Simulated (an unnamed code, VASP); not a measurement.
## ScAs4: VASP beside the unnamed code

```xyz
5
Lattice="-3.7054 3.7054 1.8244 3.7054 -3.7054 1.8244 3.7054 3.7054 -1.8244" Properties=species:S:1:pos:R:3 pbc="T T T"
Sc    0.0000    0.0000    0.0000
As    1.4675    2.6336    0.0000
As    2.2380    1.0718    1.8244
As   -1.0718    2.2380    1.8244
As    4.7773    1.4675    0.0000
```

Change from the starting cell: species swapped into the VAu4 type (I4/m, No. 87).

Alike in both runs: functional PBE; k mesh 12 × 12 × 12; occupations gaussian, width 0.1 eV; no spin polarisation.

The unnamed code relaxed the structure, and its values are those at the end. VASP's run is a single point on that final structure, the one shown.

|  | VASP | unnamed code |
| --- | --- | --- |
| version | VASP 6.6.1 | unnamed code |
| potentials or method | VASP PAW PBE potentials, release 64 (Sc_sv, As) | scalar-relativistic, plane waves, PAW |
| plane-wave cutoff (eV) | 500 | 420 |
| valence electrons in the cell | 31 | 71 |

```csv
,VASP,unnamed code,unnamed code less VASP
gap on the k mesh at the Fermi level (eV),none,none,-
pressure (GPa),0.2,0.0,-0.24
rms of the force components (eV/Å),0.026,0.001,-0.0248
```

A gap of «none» marks a metal or a gap that the smearing closes. VASP's potentials hold 31 valence electrons a cell and the unnamed code's 71, so a difference there can come from the potentials and not from the codes.

Time and hardware:

- unnamed code: 12 min of wall time on 1 thread of an Intel Xeon at 2.5 GHz (Skylake/Cascade Lake), started by `dft run input.yaml --threads 1 --pin off --max-ram 2560MiB --backend cpu --events-out ev --progress --plain --runs-dir out`.

Each run was timed once on a host shared with other jobs, which can slow it. The unnamed code's time covers its whole relaxation, of 5 steps. The unnamed code was a development build.
